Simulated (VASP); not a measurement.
# RbBaSr in VASP: single point with PBE

Aim: the single point of RbBaSr with PBE.

Everything below comes from runs of VASP 6.6.1. Logs are shortened: lines on timing, memory, paths and dates and some standing lists are left out, and cuts for length are marked.

**1. The cell of the first run**

The cell holds a sheet with vacuum, 3 atoms: a = 6.452 Å, b = 6.452 Å, c = 20.000 Å, α = 90.00°, β = 90.00°, γ = 120.00°.

**2. Single point, PBE**

INCAR reads:

```
PREC = Accurate ; ENCUT = 400
EDIFF = 1E-6 ; ISMEAR = 0
SIGMA = 0.1 ; LREAL = False
LASPH = True ; NELM = 120
ALGO = Normal ; ISIF = 2
LWAVE = False ; LCHARG = False
LDIPOL = True ; IDIPOL = 3
DIPOL = 0.5 0.5 0.502 ; GGA = PE
NBANDS = 22 ; GGA_COMPAT = False
NELMDL = -8
```

KPOINTS reads:

```
regular mesh
0
Gamma
  3 3 1
```

POSCAR reads:

```
RbBaSr
1.0
    6.4523506400      0.0000000000      0.0000000000
   -3.2261753200      5.5879003100      0.0000000000
    0.0000000000      0.0000000000     20.0000000000
Rb Ba Sr
1 1 1
Direct
    0.0000000000      0.0000000000      0.5060000000
    0.6666666700      0.3333333300      0.3658862000
    0.3333333300      0.6666666700      0.6341138000
```

Potentials or basis: VASP PAW PBE potentials, release 64 (Rb_sv, Ba_sv, Sr_sv).

Run with:

```sh
$ cat potpaw_PBE.64/Rb_sv/POTCAR potpaw_PBE.64/Ba_sv/POTCAR potpaw_PBE.64/Sr_sv/POTCAR > POTCAR
$ mpirun -np 1 vasp_std > vasp.out
```

OUTCAR:

```text
PREC = Accurate
   ENCUT = 400
   EDIFF = 1E-6
   ISMEAR = 0
   LREAL = False
   LASPH = True
   NELM = 120
   ISIF = 2
   GGA = PE
   NELMDL = -8

 ion  position               nearest neighbor table
   1  0.000  0.000  0.506-   3 4.52   3 4.52   3 4.52   2 4.66   2 4.66   2 4.66
   2  0.667  0.333  0.366-   1 4.66   1 4.66   1 4.66
   3  0.333  0.667  0.634-   1 4.52   1 4.52   1 4.52

  LATTYP: Found a hexagonal cell.
 ALAT       =     6.4523506400
 C/A-ratio  =     3.0996455580

  Lattice vectors:

 A1 = (   6.4523506400,   0.0000000000,   0.0000000000)
 A2 = (  -3.2261753200,   5.5879003100,   0.0000000000)
 A3 = (   0.0000000000,   0.0000000000,  20.0000000000)

Analysis of symmetry for initial positions (statically):
=====================================================================
 Subroutine PRICEL returns:
 Original cell was already a primitive cell.

 Routine SETGRP: Setting up the symmetry group for a
 hexagonal supercell.

 Subroutine GETGRP returns: Found  6 space group operations
 (whereof  6 operations were pure point group operations)
 out of a pool of 24 trial point group operations.

The static configuration has the point symmetry C_3v.

Analysis of symmetry for dynamics (positions and initial velocities):
=====================================================================
 Subroutine PRICEL returns:
 Original cell was already a primitive cell.

 Routine SETGRP: Setting up the symmetry group for a
 hexagonal supercell.

 Subroutine GETGRP returns: Found  6 space group operations
 (whereof  6 operations were pure point group operations)
 out of a pool of 24 trial point group operations.

The dynamic configuration has the point symmetry C_3v.

 Subroutine INISYM returns: Found  6 space group operations
 (whereof  6 operations are pure point group operations),
 and found     1 'primitive' translations

----------------------------------------------------------------------------------------

                                     Primitive cell

  volume of cell :     721.1018

  direct lattice vectors                    reciprocal lattice vectors
     6.452350640  0.000000000  0.000000000     0.154982278  0.089479048  0.000000000
    -3.226175320  5.587900310  0.000000000     0.000000000  0.178958096  0.000000000
     0.000000000  0.000000000 20.000000000     0.000000000  0.000000000  0.050000000

  length of vectors
     6.452350640  6.452351282 20.000000000     0.178958114  0.178958096  0.050000000

  position of ions in fractional coordinates (direct lattice)
     0.000000000  0.000000000  0.506000000
     0.666666670  0.333333330  0.365886200
     0.333333330  0.666666670  0.634113800

  ion indices of the primitive-cell ions
   primitive index   ion index
                 1           1
                 2           2
                 3           3

----------------------------------------------------------------------------------------

 KPOINTS: regular mesh

Automatic generation of k-mesh.
 Grid dimensions read from file:
 generate k-points for:    3    3    1

 Generating k-lattice:

  Cartesian coordinates                     Fractional coordinates (reciprocal lattice)
     0.051660759  0.029826349  0.000000000     0.333333333  0.000000000  0.000000000
     0.000000000  0.059652699  0.000000000     0.000000000  0.333333333  0.000000000
     0.000000000  0.000000000  0.050000000     0.000000000  0.000000000  1.000000000

  Length of vectors
     0.059652705  0.059652699  0.050000000

  Shift w.r.t. Gamma in fractional coordinates (k-lattice)
     0.000000000  0.000000000  0.000000000

 Subroutine IBZKPT returns following result:
 ===========================================

 Found      3 irreducible k-points:

 Following reciprocal coordinates:
            Coordinates               Weight
  0.000000  0.000000  0.000000      1.000000
  0.333333 -0.000000  0.000000      6.000000
  0.333333  0.333333  0.000000      2.000000
   k-points           NKPTS =      3   k-points in BZ     NKDIM =      3   number of bands    NBANDS=     22
   number of dos      NEDOS =    301   number of ions     NIONS =      3
   total plane-waves  NPLWV = 246960
   dimension x,y,z NGX =    42 NGY =   42 NGZ =  140
   dimension x,y,z NGXF=    84 NGYF=   84 NGZF=  280
   ions per type =               1   1   1
   NGX,Y,Z   is equivalent  to a cutoff of  10.82, 10.82, 11.64 a.u.
   NGXF,Y,Z  is equivalent  to a cutoff of  21.64, 21.64, 23.27 a.u.
 SYSTEM =  unknown system
   PREC   = accura    normal or accurate (medium, high low for compatibility)
   ISTART =      0    job   : 0-new  1-cont  2-samecut
   ICHARG =      2    charge: 1-file 2-atom 10-const
   ISPIN  =      1    spin polarized calculation?
   LNONCOLLINEAR =      F non collinear calculations
   LSORBIT =      F    spin-orbit coupling
   LASPH  =      T    aspherical Exc in radial PAW
   ENCUT  =  400.0 eV  29.40 Ry    5.42 a.u.  10.52 10.52 32.61*2*pi/ulx,y,z
   NELM   =    120;   NELMIN=  2; NELMDL= -8     # of ELM steps
   EDIFF  = 0.1E-05   stopping-criterion for ELM
   LREAL  =      F    real-space projection
   EDIFFG = 0.1E-04   stopping-criterion for IOM
   NSW    =      0    number of steps for IOM
   IBRION =     -1    ionic relax: 0-MD 1-quasi-New 2-CG
   NFREE  =      0    steps in history (QN), initial steepest desc. (CG)
   ISIF   =      2    stress and relaxation
   ISYM   =      2    0-nonsym 1-usesym 2-fastsym
   POTIM  = 0.5000    time-step for ionic-motion
   TEBEG  =    0.0;   TEEND  =   0.0 temperature during run
   PSTRESS=    0.0 pullay stress
   NELECT =      29.0000    total number of electrons
   NUPDOWN=      -1.0000    fix difference up-down
   EMIN   =  10.00;   EMAX   =-10.00  energy-range for DOS
   EFERMI =   0.00;   METHOD = LEGACY
   ISMEAR =     0;   SIGMA  =   0.10  broadening in eV -4-tet -1-fermi 0-gaus
   EFERMI_NEDOS =   21; number of points for ismear=-14 and -15
   IALGO  =     38    algorithm
   IMIX   =      4    mixing-type and parameters
     AMIX     =   0.40;   BMIX     =  1.00
     AMIX_MAG =   1.60;   BMIX_MAG =  1.00
  volume/ion in A,a.u.               =     240.37      1622.08
  Fermi-wavevector in a.u.,A,eV,Ry     =   0.560887  1.059923  4.280313  0.314594
  Thomas-Fermi vector in A             =   1.596951
   LORBIT       =      0    0 simple, 1 ext, 2 COOP (PROOUT), +10 PAW based schemes
   GGA     = PE    functional components
   LHFCALC =     F    Hartree Fock is set to
   AEXX    =    0.0000 exact exchange contribution
   IVDW    =     0    specifies the selected vdW correction
   LEPSILON=     F    determine dielectric tensor
   LRPA    =     F    only Hartree local field effects (RPA)
 non-spin polarized calculation
 Gauss-broadening in eV      SIGMA  =   0.10
  energy-cutoff  :      400.00
  volume of cell :      721.10
 maximum number of plane-waves:     13133
 NGX is ok and might be reduce to    42

 dipolmoment           0.000000      0.000000     -0.006357 electrons x Angstroem

 number of electron      28.9999999 magnetization

 dipolmoment           0.000000      0.000000      0.035317 electrons x Angstroem

 Free energy of the ion-electron system (eV)
  ---------------------------------------------------
  ext. energy  EPLUGINS =         0.00000000
  ---------------------------------------------------
  free energy    TOTEN  =        -1.96497030 eV

  energy without entropy =       -1.92309308  energy(sigma->0) =       -1.94403169

 E-fermi :  -1.2251     XC(G=0):  -3.0911

 val. band max:       -1.5563773208   @ k =   0.3333   0.3333   0.0000
 cond. band min:      -1.1989475064   @ k =   0.3333  -0.0000   0.0000
 fundamental gap:      0.3574298144
 Fermi energy:        -1.2250737350

 k-point     1 :       0.0000    0.0000    0.0000
  band No.  band energies     occupation
      1     -39.5061      2.00000
      2     -31.9200      2.00000
      3     -29.8737      2.00000
      4     -21.4418      2.00000
      5     -21.4221      2.00000
      6     -21.4221      2.00000
      7     -17.0343      2.00000
      8     -16.9934      2.00000
      9     -16.9934      2.00000
     10     -13.9790      2.00000
     11     -13.9696      2.00000
     12     -13.9696      2.00000
     13      -3.3354      2.00000
     14      -2.5695      2.00000
     15      -1.1963      0.68372
     16      -0.7357      0.00000
     17      -0.6288      0.00000
     18      -0.6288      0.00000
     19      -0.4280      0.00000
     20      -0.4280      0.00000
     21      -0.3061      0.00000
     22      -0.1290      0.00000

 k-point     2 :       0.3333   -0.0000    0.0000
  band No.  band energies     occupation
      1     -39.5061      2.00000
      2     -31.9199      2.00000
      3     -29.8737      2.00000
      4     -21.4418      2.00000
      5     -21.4226      2.00000
      6     -21.4223      2.00000
      7     -17.0340      2.00000
      8     -16.9966      2.00000
      9     -16.9943      2.00000
     10     -13.9784      2.00000
     11     -13.9733      2.00000
     12     -13.9705      2.00000
     13      -2.7553      2.00000
     14      -2.0604      2.00000
     15      -1.1989      0.71177
     16      -0.9801      0.00053
     17      -0.8825      0.00000
     18      -0.5580      0.00000
     19      -0.4538      0.00000
     20      -0.3258      0.00000
     21      -0.2167      0.00000
     22      -0.2069      0.00000

 k-point     3 :       0.3333    0.3333    0.0000
  band No.  band energies     occupation
      1     -39.5061      2.00000
      2     -31.9199      2.00000
      3     -29.8736      2.00000
      4     -21.4418      2.00000
      5     -21.4226      2.00000
      6     -21.4226      2.00000
      7     -17.0339      2.00000
      8     -16.9965      2.00000
      9     -16.9965      2.00000
     10     -13.9781      2.00000
     11     -13.9731      2.00000
     12     -13.9729      2.00000
     13      -2.0386      2.00000
     14      -1.5933      2.00000
     15      -1.5564      2.00000
     16      -1.0622      0.02122
     17      -0.9150      0.00001
     18      -0.8618      0.00000
     19      -0.7177      0.00000
     20      -0.6436      0.00000
     21      -0.2742      0.00000
     22      -0.1250      0.00000

------------------------ aborting loop because EDIFF is reached ----------------------------------------

 vacuum level on the upper side and lower side of the slab       (xc-potential included)        -0.205        -0.402

  FORCE on cell =-STRESS in cart. coord.  units (eV):
  Direction    XX          YY          ZZ          XY          YZ          ZX
  --------------------------------------------------------------------------------------
  -------------------------------------------------------------------------------------
  Total       -1.3426171     -1.3426175     -0.4825183      0.0000000      0.0000000     -0.0000000
  in kB       -2.9830886     -2.9830894     -1.0720815      0.0000000      0.0000000     -0.0000000
  external PRESSURE =      -2.3460865 kB  Pullay stress =       0.0000000 kB

 VOLUME and BASIS-vectors are now :
 -----------------------------------------------------------------------------
  energy-cutoff  :      400.00
  volume of cell :      721.10
      direct lattice vectors                 reciprocal lattice vectors
     6.452350640  0.000000000  0.000000000     0.154982278  0.089479048  0.000000000
    -3.226175320  5.587900310  0.000000000     0.000000000  0.178958096  0.000000000
     0.000000000  0.000000000 20.000000000     0.000000000  0.000000000  0.050000000

 POSITION                                       TOTAL-FORCE (eV/Angst)
 -----------------------------------------------------------------------------------
      0.00000      0.00000     10.12000        -0.000000      0.000000      0.015403
      3.22618      1.86263      7.31772         0.000000     -0.000000      0.079499
     -0.00000      3.72527     12.68228        -0.000000      0.000000     -0.094902
 -----------------------------------------------------------------------------------
    total drift:                                0.000006     -0.000004      0.000047

  FREE ENERGIE OF THE ION-ELECTRON SYSTEM (eV)
  ---------------------------------------------------
  free  energy   TOTEN  =        -1.9649703024 eV

  energy  without entropy=       -1.9230930751  energy(sigma->0) =       -1.94403169

 vacuum level on the upper side and lower side of the slab         0.948         0.751
```

It took 1.9 min on 1 thread of Intel Xeon 8481C, shared host; peak memory 0.54 GiB.

What came out:

| Property | Result |
| --- | --- |
| Free energy | -1.9650 eV |
| Largest force | 0.095 eV/Å |
| Band gap on the k mesh | zero (an odd number of electrons rules out a gap without spin polarisation) |

Forces on the atoms (eV/Å):
```
Rb   0.000  0.000  0.015
Ba   0.000  0.000  0.079
Sr   0.000  0.000 -0.095
```

Levels at points of the mesh, in eV from the Fermi level:
| k point | band 10 | band 11 | band 12 | band 13 | band 14 | band 15 | band 16 | band 17 | band 18 | band 19 |
| --- | --- | --- | --- | --- | --- | --- | --- | --- | --- | --- |
| (0.00, 0.00, 0.00) | -12.75 | -12.74 | -12.74 | -2.11 | -1.34 | 0.03 | 0.49 | 0.60 | 0.60 | 0.80 |

Caveat: the k points lie up to 0.37 Å⁻¹ apart, too coarse for converged energies and pressures of a metal; spin-orbit coupling is left out, which moves the levels of the heavy elements.

The gap in the log of VASP goes by the Fermi energy; the results here count the filled bands.